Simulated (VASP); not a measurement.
**Hf: single point with PBEsol-based global hybrid with 25 % exact exchange**

Crystal: Hf.

```
Hf
1.0
    -1.80500    1.80500    1.80500
     1.80500   -1.80500    1.80500
     1.80500    1.80500   -1.80500
Hf
1
Direct
  0.00000 0.00000 0.00000
```

This isn't the form of Hf at room conditions, which is hcp.

```json
{
 "Program": "VASP 6.6.1",
 "Task": "single point",
 "Functional": "PBEsol-based global hybrid with 25 % exact exchange",
 "Potentials or basis": "VASP PAW PBE potentials, release 64 (Hf_pv)",
 "Cutoff": "520 eV",
 "k mesh": "5 × 5 × 5",
 "Occupations": "fermi-dirac, width 0.05 eV",
 "Spin": "no spin polarisation"
}
```

```
Pressure               : -11.2 GPa
Band gap on the k mesh : zero (bands 5 and 6 overlap by 3.69 eV)
```

Levels at points of the mesh, in eV from the Fermi level:
| k point | band 2 | band 3 | band 4 | band 5 | band 6 | band 7 | band 8 | band 9 |
| --- | --- | --- | --- | --- | --- | --- | --- | --- |
| (0.00, 0.00, 0.00) | -32.54 | -32.54 | -8.19 | 2.60 | 2.60 | 2.60 | 5.38 | 5.38 |

Run time: 2.6 min on 1 thread of AMD EPYC 7R13 Processor (Zen 3), on a shared host, peak memory 0.12 GiB.

Caveat: the k points lie up to 0.49 Å⁻¹ apart, too coarse for converged energies and pressures of a metal; the PAW data sets were made with another functional, which shifts forces and pressure a little; spin-orbit coupling is left out, which moves the levels of the heavy elements.
